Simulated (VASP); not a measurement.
# MoS2 (P6_3/mmc) in VASP: vibrations by perturbation theory with LDA

Aim: the vibrations by perturbation theory of MoS2 with LDA.

All numbers are computed with VASP 6.6.1; they aren't measurements. Logs are shortened: lines on timing, memory, paths and dates and some standing lists are left out, and cuts for length are marked.

## Step 1: The cell of the first run

It takes space group P6_3/mmc (No. 194, hexagonal). Conventional cell: a = 3.122 Å, b = 3.122 Å, c = 12.075 Å, α = 90.00°, β = 90.00°, γ = 120.00°. Within 3.2 Å of Mo (site symmetry -6m2) lie 6 S at 2.38 Å and 6 Mo at 3.12 Å. S (site symmetry 3m) has 3 Mo at 2.38 Å and 7 S at 3.11 to 3.12 Å within 3.2 Å.

## Step 2: Vibrations by perturbation theory, LDA

Input file INCAR:

```
SYSTEM = MoS2
PREC     = Accurate       ! precision mode
ENCUT    = 520            ! plane-wave cutoff, eV
EDIFF    = 1E-8           ! SCF threshold, eV
ISMEAR   = 0              ! smearing method
SIGMA    = 0.01           ! smearing width, eV
LREAL    = .FALSE.        ! projectors in reciprocal space
LASPH    = .TRUE.         ! aspherical terms in the spheres
NELM     = 60             ! most SCF steps
ALGO     = Normal         ! electronic algorithm
ISIF     = 2              ! what is computed and relaxed
LWAVE    = .FALSE.        ! write WAVECAR
LCHARG   = .FALSE.        ! write CHGCAR
GGA      = CA             ! functional
IBRION   = 8              ! ionic algorithm
NSW      = 1              ! ionic steps
LEPSILON = .TRUE.         ! dielectric tensor by DFPT
```

Input file KPOINTS:

```
regular mesh
0
G
  8 8 2
  0 0 0
```

Input file POSCAR:

```
MoS2
1.0
    3.1221734778      0.0000000000      0.0000000000
   -1.5610867389      2.7038815468      0.0000000000
    0.0000000000      0.0000000000     12.0749797411
Mo S
2 4
Direct
    0.3333333333      0.6666666667      0.2500000000
    0.6666666667      0.3333333333      0.7500000000
    0.3333333333      0.6666666667      0.6212821660
    0.6666666667      0.3333333333      0.1212821660
    0.3333333333      0.6666666667      0.8787178340
    0.6666666667      0.3333333333      0.3787178340
```

Potentials or basis: VASP PAW LDA potentials, release 64 (Mo_sv, S).

Command:

```bash
$ cat potpaw_LDA.64/Mo_sv/POTCAR potpaw_LDA.64/S/POTCAR > POTCAR
$ mpirun -np 1 vasp_std > vasp.out
```

OUTCAR:

```text
SYSTEM = MoS2
   PREC = Accurate
   ENCUT = 520
   EDIFF = 1E-8
   ISMEAR = 0
   LREAL = .FALSE.
   LASPH = .TRUE.
   NELM = 60
   ISIF = 2
   GGA = CA
   IBRION = 8
   NSW = 1
   LEPSILON = .TRUE.

 ion  position               nearest neighbor table
   1  0.333  0.667  0.250-   4 2.38   6 2.38   4 2.38   6 2.38   4 2.38   6 2.38
   2  0.667  0.333  0.750-   3 2.38   5 2.38   3 2.38   5 2.38   3 2.38   5 2.38
   3  0.333  0.667  0.621-   2 2.38   2 2.38   2 2.38
   4  0.667  0.333  0.121-   1 2.38   1 2.38   1 2.38
   5  0.333  0.667  0.879-   2 2.38   2 2.38   2 2.38
   6  0.667  0.333  0.379-   1 2.38   1 2.38   1 2.38

  LATTYP: Found a hexagonal cell.
 ALAT       =     3.1221734778
 C/A-ratio  =     3.8674916134

  Lattice vectors:

 A1 = (   3.1221734778,   0.0000000000,   0.0000000000)
 A2 = (  -1.5610867389,   2.7038815468,   0.0000000000)
 A3 = (   0.0000000000,   0.0000000000,  12.0749797411)

Analysis of symmetry for initial positions (statically):
=====================================================================
 Subroutine PRICEL returns:
 Original cell was already a primitive cell.

 Routine SETGRP: Setting up the symmetry group for a
 hexagonal supercell.

 Subroutine GETGRP returns: Found 24 space group operations
 (whereof 12 operations were pure point group operations)
 out of a pool of 24 trial point group operations.

The static configuration has the point symmetry D_3d.
 The point group associated with its full space group is D_6h.

Analysis of symmetry for dynamics (positions and initial velocities):
=====================================================================
 Subroutine PRICEL returns:
 Original cell was already a primitive cell.

 Routine SETGRP: Setting up the symmetry group for a
 hexagonal supercell.

 Subroutine GETGRP returns: Found 24 space group operations
 (whereof 12 operations were pure point group operations)
 out of a pool of 24 trial point group operations.

The dynamic configuration has the point symmetry D_3d.
 The point group associated with its full space group is D_6h.

 Subroutine INISYM returns: Found 24 space group operations
 (whereof 12 operations are pure point group operations),
 and found     1 'primitive' translations

----------------------------------------------------------------------------------------

                                     Primitive cell

  volume of cell :     101.9368
[... 926 lines left out ...]
  --------------------------------------------------------------------------------
  x     0.00000     0.00000     0.00000     0.00000     0.00000     0.00000
  y     0.00000     0.00000     0.00000     0.00000     0.00000     0.00000
  z     0.00000     0.00000     0.00000     0.00000     0.00000     0.00000

 PIEZOELECTRIC TENSOR (including local field effects)  for field in x, y, z        (C/m^2)
          XX          YY          ZZ          XY          YZ          ZX
  --------------------------------------------------------------------------------
  x     0.00000     0.00000     0.00000     0.00000     0.00000     0.00000
  y     0.00000     0.00000     0.00000     0.00000     0.00000     0.00000
  z     0.00000     0.00000     0.00000     0.00000     0.00000     0.00000

 BORN EFFECTIVE CHARGES (including local field effects) (in |e|, cummulative output)
 ---------------------------------------------------------------------------------
 ion    1
    1    -1.12997     0.00000     0.00000
    2     0.00000    -1.12997    -0.00000
    3     0.00000     0.00000    -0.79276
 ion    2
    1    -1.12997     0.00000     0.00000
    2     0.00000    -1.12997    -0.00000
    3     0.00000     0.00000    -0.79276
 ion    3
    1     0.56498     0.00000     0.00000
    2     0.00000     0.56498    -0.00000
    3     0.00000     0.00000     0.39638
 ion    4
    1     0.56498     0.00000     0.00000
    2     0.00000     0.56498     0.00000
    3    -0.00000    -0.00000     0.39638
 ion    5
    1     0.56498     0.00000     0.00000
    2     0.00000     0.56498     0.00000
    3     0.00000    -0.00000     0.39638
 ion    6
    1     0.56498     0.00000     0.00000
    2     0.00000     0.56498     0.00000
    3    -0.00000     0.00000     0.39638

 INTERNAL STRAIN TENSOR FOR ION    6 for displacements in x,y,z  (eV/Angst):
          X           Y           Z          XY          YZ          ZX
  --------------------------------------------------------------------------------
  x     0.00000    -0.00000     0.00000     3.52457     0.00000   -13.54353
  y     3.52457    -3.52457     0.00000     0.00000   -15.21610     0.00000
  z   -10.70253   -10.70253   -29.33392     0.00000     0.00000     0.00000

 SECOND DERIVATIVES (NOT SYMMETRIZED)
 ------------------------------------
               1X          1Y          1Z          2X          2Y          2Z          3X          3Y          3Z          4X          4Y          4Z          5X          5Y          5Z          6X          6Y          6Z
  1X   -21.457479    0.000000    0.000000    0.048463    0.000000    0.000000    0.065791    0.000000    0.000000   10.638717    0.000000    0.000000    0.065791    0.000000    0.000000   10.638717    0.000000    0.000000
  1Y     0.000000  -21.457479    0.000000    0.000000    0.048463    0.000000    0.000000    0.065791    0.000000    0.000000   10.638717   -0.000000    0.000000    0.065791   -0.000000    0.000000   10.638717    0.000000
  1Z     0.000000    0.000000  -31.661025    0.000000    0.000000    0.243620    0.000000   -0.000000   -0.080259    0.000000    0.000000   15.788961    0.000000    0.000000   -0.080259    0.000000    0.000000   15.788961
  2X     0.048463    0.000000    0.000000  -21.457479    0.000000    0.000000   10.638717    0.000000    0.000000    0.065791    0.000000    0.000000   10.638717    0.000000    0.000000    0.065791    0.000000    0.000000
  2Y     0.000000    0.048463    0.000000    0.000000  -21.457479    0.000000    0.000000   10.638717    0.000000    0.000000    0.065791   -0.000000    0.000000   10.638717   -0.000000    0.000000    0.065791    0.000000
  2Z     0.000000    0.000000    0.243620    0.000000    0.000000  -31.661025    0.000000    0.000000   15.788961    0.000000    0.000000   -0.080259    0.000000    0.000000   15.788961    0.000000   -0.000000   -0.080259
  3X     0.061396    0.000000    0.000000   10.629459    0.000000    0.000000  -10.297733    0.000000    0.000000   -0.035663   -0.000000    0.000000   -0.429632    0.000000    0.000000    0.072173    0.000000    0.000000
  3Y     0.000000    0.061396    0.000000   -0.000000   10.629459    0.000000    0.000000  -10.297733    0.000000    0.000000   -0.035663    0.000000    0.000000   -0.429632    0.000000    0.000000    0.072173    0.000000
  3Z     0.000000    0.000000    0.041895    0.000000    0.000000   15.648327    0.000000    0.000000  -18.002337    0.000000    0.000000    0.095036    0.000000    0.000000    1.917440    0.000000   -0.000000    0.299640
  4X    10.629459    0.000000    0.000000    0.061396   -0.000000    0.000000   -0.035663   -0.000000    0.000000  -10.297733    0.000000    0.000000    0.072173    0.000000    0.000000   -0.429632    0.000000    0.000000
  4Y     0.000000   10.629459    0.000000    0.000000    0.061396   -0.000000    0.000000   -0.035663    0.000000    0.000000  -10.297733   -0.000000    0.000000    0.072173    0.000000    0.000000   -0.429632    0.000000
  4Z     0.000000   -0.000000   15.648327    0.000000    0.000000    0.041895    0.000000   -0.000000    0.095036    0.000000    0.000000  -18.002337   -0.000000    0.000000    0.299640    0.000000    0.000000    1.917440
  5X     0.061396   -0.000000    0.000000   10.629459    0.000000    0.000000   -0.429632    0.000000    0.000000    0.072173    0.000000    0.000000  -10.297733    0.000000    0.000000   -0.035663   -0.000000    0.000000
  5Y     0.000000    0.061396   -0.000000    0.000000   10.629459    0.000000    0.000000   -0.429632    0.000000    0.000000    0.072173    0.000000    0.000000  -10.297733   -0.000000    0.000000   -0.035663    0.000000
  5Z     0.000000    0.000000    0.041895    0.000000   -0.000000   15.648327    0.000000    0.000000    1.917440   -0.000000    0.000000    0.299640    0.000000    0.000000  -18.002337    0.000000   -0.000000    0.095036
  6X    10.629459    0.000000    0.000000    0.061396    0.000000    0.000000    0.072173    0.000000    0.000000   -0.429632    0.000000    0.000000   -0.035663   -0.000000    0.000000  -10.297733    0.000000    0.000000
  6Y    -0.000000   10.629459    0.000000    0.000000    0.061396    0.000000    0.000000    0.072173    0.000000    0.000000   -0.429632    0.000000    0.000000   -0.035663    0.000000    0.000000  -10.297733    0.000000
  6Z     0.000000    0.000000   15.648327    0.000000    0.000000    0.041895    0.000000   -0.000000    0.299640    0.000000    0.000000    1.917440    0.000000    0.000000    0.095036    0.000000    0.000000  -18.002337

 Eigenvectors and eigenvalues of the dynamical matrix
 ----------------------------------------------------

   1 f  =   14.282273 THz    89.738171 2PiTHz  476.405364 cm-1    59.066710 meV
             X         Y         Z           dx          dy          dz
     -0.000000  1.802588  3.018745     0.000000    0.000000   -0.441462
      1.561087  0.901294  9.056235    -0.000000    0.000000    0.441462
     -0.000000  1.802588  7.501970     0.000000   -0.000000   -0.390584
      1.561087  0.901294  1.464480    -0.000000   -0.000000    0.390584
     -0.000000  1.802588 10.610500     0.000000    0.000000   -0.390584
      1.561087  0.901294  4.573010    -0.000000   -0.000000    0.390584
[... 145 lines left out ...]
  18 f/i=    0.004075 THz     0.025607 2PiTHz    0.135944 cm-1     0.016855 meV
             X         Y         Z           dx          dy          dz
     -0.000000  1.802588  3.018745    -0.000000   -0.000000   -0.547299
      1.561087  0.901294  9.056235    -0.000000   -0.000000   -0.547299
     -0.000000  1.802588  7.501970    -0.000000   -0.000000   -0.316594
      1.561087  0.901294  1.464480    -0.000000   -0.000000   -0.316594
     -0.000000  1.802588 10.610500    -0.000000   -0.000000   -0.316594
      1.561087  0.901294  4.573010    -0.000000   -0.000000   -0.316594

--------------------------------------------------------------------------------------------------------

 MACROSCOPIC STATIC DIELECTRIC TENSOR IONIC CONTRIBUTION
 ------------------------------------------------------
           0.211829    -0.000000     0.000000
          -0.000000     0.211829    -0.000000
           0.000000    -0.000000     0.071048
 ------------------------------------------------------

 ELASTIC MODULI CONTR FROM IONIC RELAXATION (kBar)
 Direction    XX          YY          ZZ          XY          YZ          ZX
 --------------------------------------------------------------------------------
 XX        -436.9788   -278.7033   -980.7846     -0.0000      0.0000      0.0000
 YY        -278.7033   -436.9788   -980.7846      0.0000     -0.0000     -0.0000
 ZZ        -980.7846   -980.7846  -2688.1725     -0.0000      0.0000     -0.0000
 XY          -0.0000      0.0000     -0.0000    -79.1377      0.0000      0.0000
 YZ           0.0000     -0.0000      0.0000      0.0000  -1459.1249      0.0000
 ZX           0.0000     -0.0000     -0.0000     -0.0000      0.0000  -1155.9780
 --------------------------------------------------------------------------------

 PIEZOELECTRIC TENSOR IONIC CONTR  for field in x, y, z        (C/m^2)
          XX          YY          ZZ          XY          YZ          ZX
  --------------------------------------------------------------------------------
  x     0.00000    -0.00000    -0.00000    -0.00000     0.00000    -0.00000
  y     0.00000    -0.00000    -0.00000    -0.00000     0.00000    -0.00000
  z     0.00000     0.00000     0.00000    -0.00000     0.00000    -0.00000
```

It took 36 min on 1 thread of Intel Xeon 8481C, shared host; peak memory 0.6 GiB.

Results:

```
Electronic dielectric tensor (diagonal)                 : 15.43, 15.43, 7.44
Born charges (mean of the diagonal)                     : Mo -1.02; S +0.51 e
Highest phonon frequency at Γ, LO-TO splitting left out : 476 cm⁻¹
```

Phonon frequencies in cm⁻¹ (negative: imaginary):
```tsv
q point	frequencies
(0.000, 0.000, 0.000)	0 0 0 36 36 57 288 288 291 291 389 389 389 389 409 413 471 476
```

Electronic dielectric tensor:
```
15.43  0.00  0.00
 0.00 15.43  0.00
 0.00  0.00  7.44
```

Born effective charge tensors (e):
atom 1, Mo
```
-1.13  0.00  0.00
 0.00 -1.13  0.00
 0.00  0.00 -0.79
```
atom 2, Mo
```
-1.13  0.00  0.00
 0.00 -1.13  0.00
 0.00  0.00 -0.79
```
atom 3, S
```
0.56 0.00 0.00
0.00 0.56 0.00
0.00 0.00 0.40
```
atom 4, S
```
0.56 0.00 0.00
0.00 0.56 0.00
0.00 0.00 0.40
```
atom 5, S
```
0.56 0.00 0.00
0.00 0.56 0.00
0.00 0.00 0.40
```
atom 6, S
```
0.56 0.00 0.00
0.00 0.56 0.00
0.00 0.00 0.40
```
